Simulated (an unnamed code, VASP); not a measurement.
Cs in VASP and in the unnamed code

File POSCAR:

```
Cs
1.0
   -3.1284650614      3.1284650614      3.1284650614
    3.1284650614     -3.1284650614      3.1284650614
    3.1284650614      3.1284650614     -3.1284650614
Cs
1
Direct
    0.0000000000      0.0000000000      0.0000000000
```

The input INCAR.step1:

```
SYSTEM = Cs
ALGO = Normal
EDIFF = 1E-4
ENCUT = 520
GGA = PE
ISMEAR = -1
LASPH = .TRUE.
LCHARG = .FALSE.
LREAL = .FALSE.
LWAVE = .TRUE.
NBANDS = 10
NELM = 80
PREC = Accurate
SIGMA = 0.03
```

The input INCAR.step2:

```
SYSTEM = Cs
ALGO = Normal
EDIFF = 1E-8
ENCUT = 520
ISIF = 2
ISMEAR = -1
ISTART = 1
LASPH = .TRUE.
LCHARG = .FALSE.
LEFG = .TRUE.
LMIXTAU = .TRUE.
LREAL = .FALSE.
LWAVE = .FALSE.
METAGGA = R2SCAN
NBANDS = 10
NELM = 80
PREC = Accurate
SIGMA = 0.03
```

File KPOINTS:

```
k-points
0
G
  9 9 9
  0 0 0
```

Input for the unnamed code:

```yaml
crystal:
  lattice:
    - [-3.1284650614, 3.1284650614, 3.1284650614]
    - [3.1284650614, -3.1284650614, 3.1284650614]
    - [3.1284650614, 3.1284650614, -3.1284650614]
  atoms:
    - { symbol: Cs, position: [0.0, 0.0, 0.0] }
kpoints:
  mp_grid: { grid: [9, 9, 9] }
scf:
  occupations: { method: fermi_dirac, width: 0.03 }
hamiltonian:
  xc: r2scan
  pseudopotentials: { kind: all_electron, datasets: crystal, nuclear_model: point }
output:
  forces: true
  stress: true
  eigenvalues: true
  efg: { contact_densities: true }
```

Alike in both runs: task electric field gradients; functional r2SCAN; k mesh 9 × 9 × 9; occupations fermi-dirac, width 0.03 eV; no spin polarisation.

|  | VASP | unnamed code |
| --- | --- | --- |
| version | VASP 6.6.1 | unnamed code |
| potentials or method | VASP PAW PBE potentials, release 64 (Cs_sv), cutoff 520 eV | all-electron PAW with datasets made for the crystal, scalar-relativistic |

```tsv
	VASP	unnamed code	unnamed code less VASP
pressure (GPa)	0.0	0.0	0.00
```

VASP's potentials were made for PBE, not for r2SCAN. The unnamed code ran all-electron here, and VASP with PAW potentials.

Neither program's run includes spin-orbit coupling.

Cost of the runs:

- unnamed code: 23 s of wall time on 1 thread of an Arm Neoverse V2, started by `dft run input.yaml --threads 1 --pin off --max-ram 2048MiB --backend cpu --events-out ev --progress --plain --runs-dir out`.

Each time is that of a single run on a host shared with other jobs, which can slow it. A time includes anything else that the run computed. The unnamed code was a development build.
